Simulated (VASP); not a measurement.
A run of VASP 6.6.1 is set up as follows.

INCAR

```
PREC = Accurate ; ENCUT = 520
EDIFF = 1E-6 ; ISMEAR = 0
SIGMA = 0.2 ; LREAL = False
LASPH = True ; NELM = 80
ALGO = Normal ; ISIF = 2
LWAVE = False ; LCHARG = False
GGA = PE ; NBANDS = 47
```

The input KPOINTS:

```
regular mesh
0
Gamma
  4 4 3
```

POSCAR

```
Zr3H
1.0
    5.6251860110      0.0000000000      0.0000000000
   -2.8125930055      4.8715539865      0.0000000000
    0.0000000000      0.0000000000      5.2202940580
Zr H
6 2
Direct
    0.6704833710      0.6704833710      0.0000000000
    0.6704833710      0.0000000000      0.5000000000
    0.0000000000      0.6704833710      0.5000000000
    0.3295166290      0.3295166290      0.5000000000
    0.0000000000      0.3295166290      0.0000000000
    0.3295166290      0.0000000000      0.0000000000
    0.3333333333      0.6666666667      0.2500000000
    0.6666666667      0.3333333333      0.7500000000
```

Potentials or basis: VASP PAW PBE potentials, release 64 (Zr_sv, H).

Run with:

```bash
$ cat potpaw_PBE.64/Zr_sv/POTCAR potpaw_PBE.64/H/POTCAR > POTCAR
$ mpirun -np 1 vasp_std > vasp.out
```

Task: Estimate the largest force.

Result: 0.016 eV/Å.

Task: Predict the band gap on the k mesh.

Result: Zero (bands 37 and 38 overlap by 0.37 eV).

Task: Estimate the pressure.

Result: 0.2 GPa.

Forces on the atoms (eV/Å):
```
Zr  -0.008 -0.013  0.000
Zr  -0.016  0.000  0.000
Zr   0.008 -0.013  0.000
Zr   0.008  0.013  0.000
Zr  -0.008  0.013  0.000
Zr   0.016  0.000  0.000
H    0.000  0.000  0.000
H    0.000  0.000  0.000
```

Caveat: the k points lie up to 0.40 Å⁻¹ apart.

The PBE single point behind this (8 atoms in its input) took 57 s of wall time on one MPI rank of Intel Xeon Platinum 8488C (Sapphire Rapids). The host was shared with other jobs, which can slow a run.
